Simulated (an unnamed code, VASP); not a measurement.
## One calculation of AlP, two programs

The input INCAR:

```
SYSTEM = AlP
ALGO = Normal
EDIFF = 1E-6
ENCUT = 500
GGA_COMPAT = .FALSE.
ISIF = 2
ISMEAR = 0
LASPH = .TRUE.
LCHARG = .FALSE.
LREAL = .FALSE.
LWAVE = .FALSE.
NBANDS = 11
NELM = 120
PREC = Accurate
SIGMA = 0.05
```

The input KPOINTS:

```
k-points
0
G
  10 10 10
  0 0 0
```

POSCAR

```
AlP
1.0
    0.0000000000      2.6385393808      2.5862961976
    2.5862961976      0.0000000000      2.5862961976
    2.5862961976      2.6385393808      0.0000000000
Al P
1 1
Direct
    0.0000000000      0.0000000000      0.0000000000
    0.7500000000      0.7500000000      0.7500000000
```

Input for the unnamed code:

```yaml
crystal:
  lattice:
    - [0.0, 2.6385393808, 2.5862961976]
    - [2.5862961976, 0.0, 2.5862961976]
    - [2.5862961976, 2.6385393808, 0.0]
  atoms:
    - { symbol: Al, position: [0.0, 0.0, 0.0] }
    - { symbol: P, position: [0.75, 0.75, 0.75] }
basis:
  ecutwfc: 420
kpoints:
  mp_grid: { grid: [10, 10, 10] }
hamiltonian:
  xc: lda
  pseudopotentials: { kind: paw, paw: { folder: soft_1 } }
scf:
  occupations: { method: gaussian, width: 0.05 }
output:
  forces: true
  stress: true
  eigenvalues: true
```

Alike in both runs: task single point; functional LDA; k mesh 10 × 10 × 10; occupations gaussian, width 0.05 eV; no spin polarisation.

```csv
,VASP,unnamed code
version,VASP 6.6.1,unnamed code
potentials or method,"VASP PAW LDA potentials, release 64 (Al, P), cutoff 500 eV","scalar-relativistic, plane waves, PAW"
valence electrons in the cell,8,8
```

```tsv
	VASP	unnamed code	unnamed code less VASP
gap on the k mesh at the Fermi level (eV)	1.06	1.07	+0.007
least direct gap on the mesh (eV)	3.53	3.53	0.000
pressure (GPa)	15.0	14.9	-0.12
traceless stress, the component that is largest in VASP (GPa)	-0.74	-0.74	-0.002
```

The unnamed code warns that its potentials were made for another functional, while VASP's fit it. LDA's correlation is that of Perdew and Zunger in VASP and of Perdew and Wang (1992) in the unnamed code.

How long it took:

|  | unnamed code | VASP |
| --- | --- | --- |
| wall time | 3.1 s | not given |
| run on | 1 thread | 1 core |
| processor | Arm Neoverse V2 | Intel Xeon 6975P-C (Granite Rapids) |
| launch command | `dft run input.yaml --threads 1 --pin off --max-ram 2048MiB --backend cpu --events-out ev --progress --plain --runs-dir out` | `mpirun -np 1 vasp_std > vasp.out` |

Each run was timed once on a host shared with other jobs, which can slow it. A run may also have computed things that aren't shown. The unnamed code was a development build.
